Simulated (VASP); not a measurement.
# TiNb (C2/m) in VASP: single point with LDA

Aim: the single point of TiNb with LDA.

All numbers are computed with VASP 6.6.1; they aren't measurements. Logs are shortened: lines on timing, memory, paths and dates and some standing lists are left out, and cuts for length are marked.

**1. The cell of the first run**

Symmetry: C2/m, No. 12, monoclinic system. The conventional cell has a = 4.637 Å, b = 3.282 Å, c = 4.647 Å, α = 90.00°, β = 92.15°, γ = 90.00°. Within 3.7 Å of Ti (site symmetry 2/m) lie 6 Ti at 2.84 to 3.28 Å and 8 Nb at 2.84 to 3.34 Å. Nb (site symmetry 2/m) has 6 Nb at 2.84 to 3.28 Å and 8 Ti at 2.84 to 3.34 Å within 3.7 Å.

**2. Single point, LDA (strain +0.0375 x Voigt [0, 0, 0, 1, 0, 0])**

INCAR

```
SYSTEM = TiNb
  ALGO = Normal
  EDIFF = 1E-6
  ENCUT = 500
  GGA_COMPAT = .False.
  ISIF = 2
  ISMEAR = 0
  LASPH = .True.
  LCHARG = .True.
  LELF = .True.
  LREAL = .False.
  LVHAR = .True.
  LWAVE = .False.
  NBANDS = 20
  NELM = 120
  PREC = Accurate
  SIGMA = 0.15
```

KPOINTS

```
k-points
0
Gamma
  18 18 10
  0 0 0
```

POSCAR

```
TiNb
1.0
    1.6410044300     -2.3180454500     -0.0434633522
    1.6410044300      2.3180454500      0.0434633522
    0.0000000000      0.0871114869      4.6459459700
Ti Nb
1 1
Direct
    0.5000000000      0.5000000000      0.5000000000
    0.0000000000      0.0000000000      0.0000000000
```

Potentials or basis: VASP PAW LDA potentials, release 64 (Ti_sv, Nb_sv).

The run is started by

```console
cat potpaw_LDA.64/Ti_sv/POTCAR potpaw_LDA.64/Nb_sv/POTCAR > POTCAR
mpirun -np 1 vasp_std > vasp.out
```

OUTCAR:

```text
SYSTEM = TiNb
   EDIFF = 1E-6
   ENCUT = 500
   ISIF = 2
   ISMEAR = 0
   LASPH = .True.
   LREAL = .False.
   NELM = 120
   PREC = Accurate

 ion  position               nearest neighbor table
   1  0.500  0.500  0.500-   2 2.84   2 2.84   2 2.84   2 2.84
   2  0.000  0.000  0.000-   1 2.84   1 2.84   1 2.84   1 2.84

  LATTYP: Found a base centered monoclinic cell.
 ALAT       =     4.6369057662
 B/A-ratio  =     0.7078015007
 C/A-ratio  =     1.0021257284
 COS(beta)  =    -0.0374868210

  Lattice vectors:

 A1 = (  -1.6410044300,  -2.3180454500,  -0.0434633522)
 A2 = (   1.6410044300,  -2.3180454500,  -0.0434633522)
 A3 = (   0.0000000000,   0.0871114869,   4.6459459700)

Analysis of symmetry for initial positions (statically):
=====================================================================
 Subroutine PRICEL returns:
 Original cell was already a primitive cell.

 Routine SETGRP: Setting up the symmetry group for a
 base centered monoclinic supercell.

 Subroutine GETGRP returns: Found  4 space group operations
 (whereof  4 operations were pure point group operations)
 out of a pool of  4 trial point group operations.

The static configuration has the point symmetry C_2h.

Analysis of symmetry for dynamics (positions and initial velocities):
=====================================================================
 Subroutine PRICEL returns:
 Original cell was already a primitive cell.

 Routine SETGRP: Setting up the symmetry group for a
 base centered monoclinic supercell.

 Subroutine GETGRP returns: Found  4 space group operations
 (whereof  4 operations were pure point group operations)
 out of a pool of  4 trial point group operations.

The dynamic configuration has the point symmetry C_2h.

 Subroutine INISYM returns: Found  4 space group operations
 (whereof  4 operations are pure point group operations),
 and found     1 'primitive' translations

----------------------------------------------------------------------------------------

                                     Primitive cell

  volume of cell :      35.3332

  direct lattice vectors                    reciprocal lattice vectors
     1.641004430 -2.318045450 -0.043463352     0.304691438 -0.215774821  0.004045778
     1.641004430  2.318045450  0.043463352     0.304691438  0.215774821 -0.004045778
     0.000000000  0.087111487  4.645945970     0.000000000 -0.004037196  0.215317116

  length of vectors
     2.840443506  2.840443506  4.646762568     0.373379183  0.373379183  0.215354961

  position of ions in fractional coordinates (direct lattice)
     0.500000000  0.500000000  0.500000000
     0.000000000  0.000000000  0.000000000

  ion indices of the primitive-cell ions
   primitive index   ion index
                 1           1
                 2           2

----------------------------------------------------------------------------------------

 KPOINTS: k-points

Automatic generation of k-mesh.
 Grid dimensions read from file:
 generate k-points for:   18   18   10

 Generating k-lattice:

  Cartesian coordinates                     Fractional coordinates (reciprocal lattice)
     0.016927302 -0.011987490  0.000224765     0.055555556 -0.000000000 -0.000000000
     0.016927302  0.011987490 -0.000224765    -0.000000000  0.055555556  0.000000000
     0.000000000 -0.000403720  0.021531712     0.000000000 -0.000000000  0.100000000

  Length of vectors
     0.020743288  0.020743288  0.021535496

  Shift w.r.t. Gamma in fractional coordinates (k-lattice)
     0.000000000  0.000000000  0.000000000

 Subroutine IBZKPT returns following result:
 ===========================================

 Found    866 irreducible k-points:

 Following reciprocal coordinates:
            Coordinates               Weight
  0.000000  0.000000  0.000000      1.000000
  0.055556 -0.000000  0.000000      4.000000
  0.111111 -0.000000  0.000000      4.000000
  0.166667 -0.000000 -0.000000      4.000000
  0.222222 -0.000000  0.000000      4.000000
  0.277778 -0.000000  0.000000      4.000000
[... 16 lines left out ...]
 -0.277778  0.055556 -0.000000      4.000000
 -0.222222  0.055556 -0.000000      4.000000
 [... further k-points ...]
   k-points           NKPTS =    866   k-points in BZ     NKDIM =    866   number of bands    NBANDS=     20
   number of dos      NEDOS =    301   number of ions     NIONS =      2
   total plane-waves  NPLWV =  20736
   dimension x,y,z NGX =    24 NGY =   24 NGZ =   36
   dimension x,y,z NGXF=    48 NGYF=   48 NGZF=   72
   ions per type =               1   1
   NGX,Y,Z   is equivalent  to a cutoff of  14.05, 14.05, 12.88 a.u.
   NGXF,Y,Z  is equivalent  to a cutoff of  28.09, 28.09, 25.76 a.u.
 SYSTEM =  TiNb
   PREC   = accura    normal or accurate (medium, high low for compatibility)
   ISTART =      0    job   : 0-new  1-cont  2-samecut
   ICHARG =      2    charge: 1-file 2-atom 10-const
   ISPIN  =      1    spin polarized calculation?
   LNONCOLLINEAR =      F non collinear calculations
   LSORBIT =      F    spin-orbit coupling
   LASPH  =      T    aspherical Exc in radial PAW
   ENCUT  =  500.0 eV  36.75 Ry    6.06 a.u.   5.18  5.18  8.47*2*pi/ulx,y,z
   NELM   =    120;   NELMIN=  2; NELMDL= -5     # of ELM steps
   EDIFF  = 0.1E-05   stopping-criterion for ELM
   LREAL  =      F    real-space projection
   EDIFFG = 0.1E-04   stopping-criterion for IOM
   NSW    =      0    number of steps for IOM
   IBRION =     -1    ionic relax: 0-MD 1-quasi-New 2-CG
   NFREE  =      0    steps in history (QN), initial steepest desc. (CG)
   ISIF   =      2    stress and relaxation
   ISYM   =      2    0-nonsym 1-usesym 2-fastsym
   POTIM  = 0.5000    time-step for ionic-motion
   TEBEG  =    0.0;   TEEND  =   0.0 temperature during run
   PSTRESS=    0.0 pullay stress
   NELECT =      25.0000    total number of electrons
   NUPDOWN=      -1.0000    fix difference up-down
   EMIN   =  10.00;   EMAX   =-10.00  energy-range for DOS
   EFERMI =   0.00;   METHOD = LEGACY
   ISMEAR =     0;   SIGMA  =   0.15  broadening in eV -4-tet -1-fermi 0-gaus
   EFERMI_NEDOS =   21; number of points for ismear=-14 and -15
   IALGO  =     38    algorithm
   IMIX   =      4    mixing-type and parameters
     AMIX     =   0.40;   BMIX     =  1.00
     AMIX_MAG =   1.60;   BMIX_MAG =  1.00
  volume/ion in A,a.u.               =      17.67       119.22
  Fermi-wavevector in a.u.,A,eV,Ry     =   1.458793  2.756720 28.954261  2.128078
  Thomas-Fermi vector in A             =   2.575436
   LORBIT       =      0    0 simple, 1 ext, 2 COOP (PROOUT), +10 PAW based schemes
   GGA     = CA    functional components
   LHFCALC =     F    Hartree Fock is set to
   AEXX    =    0.0000 exact exchange contribution
   IVDW    =     0    specifies the selected vdW correction
   LEPSILON=     F    determine dielectric tensor
   LRPA    =     F    only Hartree local field effects (RPA)
 non-spin polarized calculation
 Gauss-broadening in eV      SIGMA  =   0.15
  energy-cutoff  :      500.00
  volume of cell :       35.33
 maximum number of plane-waves:       916
 NGX is ok and might be reduce to    24
   NGX = 11   NGY = 11   NGZ = 17

 number of electron      25.0000001 magnetization

 Free energy of the ion-electron system (eV)
  ---------------------------------------------------
  ext. energy  EPLUGINS =         0.00000000
  ---------------------------------------------------
  free energy    TOTEN  =       -19.68962194 eV

  energy without entropy =      -19.64898170  energy(sigma->0) =      -19.66930182

 E-fermi :   9.4701     XC(G=0): -12.2682

 val. band max:        9.4699709664   @ k =   0.1111   0.2778   0.3000
 cond. band min:       9.4703496919   @ k =   0.2222   0.2778   0.4000
 fundamental gap:      0.0003787255
 Fermi energy:         9.4700557421

 k-point     1 :       0.0000    0.0000    0.0000
  band No.  band energies     occupation
      1     -46.3331      2.00000
      2     -44.4760      2.00000
      3     -23.0468      2.00000
      4     -22.7594      2.00000
      5     -22.6650      2.00000
      6     -20.6508      2.00000
[... 12 lines left out ...]
     19      13.2923      0.00000
     20      14.6511      0.00000

 k-point     2 :       0.0556   -0.0000    0.0000
  band No.  band energies     occupation
      1     -46.3310      2.00000
      2     -44.4721      2.00000
      3     -23.0422      2.00000
      4     -22.7669      2.00000
      5     -22.6728      2.00000
      6     -20.6500      2.00000
[... 12 lines left out ...]
     19      13.3571      0.00000
     20      14.8071      0.00000

 k-point     3 :       0.1111   -0.0000    0.0000
  band No.  band energies     occupation
      1     -46.3249      2.00000
      2     -44.4609      2.00000
      3     -23.0291      2.00000
      4     -22.7944      2.00000
      5     -22.6893      2.00000
      6     -20.6477      2.00000
[... 12 lines left out ...]
     19      13.4186      0.00000
     20      15.2878      0.00000

 k-point     4 :       0.1667   -0.0000   -0.0000
  band No.  band energies     occupation
      1     -46.3157      2.00000
      2     -44.4437      2.00000
      3     -23.0088      2.00000
      4     -22.8479      2.00000
      5     -22.7026      2.00000
      6     -20.6442      2.00000
[... 12 lines left out ...]
     19      13.3771      0.00000
     20      16.0187      0.00000

 k-point     5 :       0.2222   -0.0000    0.0000
  band No.  band energies     occupation
      1     -46.3043      2.00000
      2     -44.4224      2.00000
      3     -22.9838      2.00000
      4     -22.9211      2.00000
      5     -22.7107      2.00000
      6     -20.6400      2.00000
[... 12 lines left out ...]
     19      13.2607      0.00000
     20      16.8805      0.00000
[... 353 lines left out ...]
      6     -21.0589      2.00000
[... 12 lines left out ...]
     19      13.9163      0.00000
     20      18.1728      0.00000

 k-point    22 :      -0.3333    0.0556   -0.0000
  band No.  band energies     occupation
      1     -46.2811      2.00000
      2     -44.3777      2.00000
      3     -23.0673      2.00000
      4     -22.9409      2.00000
      5     -22.7266      2.00000
      6     -20.9179      2.00000
[... 12 lines left out ...]
     19      13.1780      0.00000
     20      18.3889      0.00000

 k-point    23 :      -0.2778    0.0556   -0.0000
  band No.  band energies     occupation
      1     -46.2927      2.00000
      2     -44.3994      2.00000
      3     -22.9898      2.00000
      4     -22.9668      2.00000
      5     -22.7233      2.00000
      6     -20.7461      2.00000
[... 12 lines left out ...]
     19      13.3020      0.00000
     20      17.4521      0.00000

 k-point    24 :      -0.2222    0.0556   -0.0000
  band No.  band energies     occupation
      1     -46.3047      2.00000
      2     -44.4220      2.00000
      3     -22.9928      2.00000
      4     -22.9085      2.00000
      5     -22.7197      2.00000
      6     -20.6290      2.00000
[... 12 lines left out ...]
     19      13.5492      0.00000
     20      16.5006      0.00000

 [... further k-points ...]

------------------------ aborting loop because EDIFF is reached ----------------------------------------

  FORCE on cell =-STRESS in cart. coord.  units (eV):
  Direction    XX          YY          ZZ          XY          YZ          ZX
  --------------------------------------------------------------------------------------
  -------------------------------------------------------------------------------------
  Total       -2.2196257     -2.1422893     -2.1760103      0.0000000     -0.2840407      0.0000000
  in kB     -100.6484731    -97.1416692    -98.6707414      0.0000000    -12.8797652      0.0000000
  external PRESSURE =     -98.8202946 kB  Pullay stress =       0.0000000 kB

 VOLUME and BASIS-vectors are now :
 -----------------------------------------------------------------------------
  energy-cutoff  :      500.00
  volume of cell :       35.33
      direct lattice vectors                 reciprocal lattice vectors
     1.641004430 -2.318045450 -0.043463352     0.304691438 -0.215774821  0.004045778
     1.641004430  2.318045450  0.043463352     0.304691438  0.215774821 -0.004045778
     0.000000000  0.087111487  4.645945970     0.000000000 -0.004037196  0.215317116

 POSITION                                       TOTAL-FORCE (eV/Angst)
 -----------------------------------------------------------------------------------
      1.64100      0.04356      2.32297         0.000000     -0.000000      0.000000
      0.00000      0.00000      0.00000        -0.000000      0.000000      0.000000
 -----------------------------------------------------------------------------------
    total drift:                                0.000000      0.000000     -0.000000

  FREE ENERGIE OF THE ION-ELECTRON SYSTEM (eV)
  ---------------------------------------------------
  free  energy   TOTEN  =       -19.6896219398 eV

  energy  without entropy=      -19.6489817004  energy(sigma->0) =      -19.66930182
```

Run time: 14 min. Hardware: 1 thread of Oxide Virtual Turin-like, shared host; peak memory 0.59 GiB.

What came out:

```
Free energy            : -19.6896 eV
Pressure               : -9.9 GPa
Band gap on the k mesh : zero (an odd number of electrons rules out a gap without spin polarisation)
```

Stress tensor (GPa, compression positive):
```
-10.06   0.00   0.00
  0.00  -9.71  -1.29
  0.00  -1.29  -9.87
```

Levels at points of the mesh, in eV from the Fermi level:
```csv
k point,band 10,band 11,band 12,band 13,band 14,band 15
"(0.00, 0.00, 0.00)",-3.18,-1.20,0.55,0.70,0.87,1.76
"(0.50, 0.00, 0.00)",-1.63,-1.52,-0.75,-0.43,0.22,2.42
"(0.50, 0.50, 0.00)",-2.97,-2.55,-1.02,1.73,2.80,3.42
"(0.00, 0.00, 0.50)",-3.78,-0.79,-0.23,0.14,0.47,2.27
"(0.50, 0.00, 0.50)",-3.06,-1.31,-0.63,1.38,2.18,2.61
"(0.50, 0.50, 0.50)",-2.03,-1.49,-0.78,0.82,1.16,1.67
```

Caveat: the cell differs from its parent crystal (strain +0.0375 x Voigt [0, 0, 0, 1, 0, 0]); the cell stands under tension.
